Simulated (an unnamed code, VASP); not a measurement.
## SiS4: VASP beside the unnamed code

```
Si S
1.0
     4.49940    0.00000    0.00000
     0.00000    4.49940    0.00000
     0.00000    0.00000    4.49940
Si S
1 4
Direct
  0.50000 0.50000 0.50000
  0.00000 0.50000 0.50000
  0.50000 0.00000 0.50000
  0.50000 0.50000 0.00000
  0.00000 0.00000 0.00000
```

Alike in both runs: functional PBE; k mesh 4 × 4 × 4; occupations gaussian, width 0.1 eV; no spin polarisation.

The unnamed code relaxed the structure, and its values are those at the end. VASP's run is a single point on that final structure, the one shown.

```csv
,VASP,unnamed code
version,VASP 6.6.1,unnamed code
potentials or method,"VASP PAW PBE potentials, release 64 (Si, S)","scalar-relativistic, plane waves, PAW"
plane-wave cutoff (eV),500,420
valence electrons in the cell,28,28
```

|  | VASP | unnamed code | unnamed code less VASP |
| --- | --- | --- | --- |
| gap on the k mesh at the Fermi level (eV) | none | none | - |
| pressure (GPa) | -0.2 | 0.0 | +0.15 |

A gap of «none» marks a metal or a gap that the smearing closes. With one functional, cell and mesh, what is left measures potentials, basis and numerics.

Cost of the runs:

- unnamed code: 4.4 s of wall time on 1 thread of an Intel Xeon 6975P-C (Granite Rapids), started by `dft run input.yaml --threads 1 --pin off --max-ram 2560MiB --backend cpu --events-out ev --progress --plain --runs-dir out`.

Each time is that of a single run on a host shared with other jobs, which can slow it. The unnamed code's time covers its whole relaxation, of 5 steps. The unnamed code was a development build. These times show the scale of the cost.
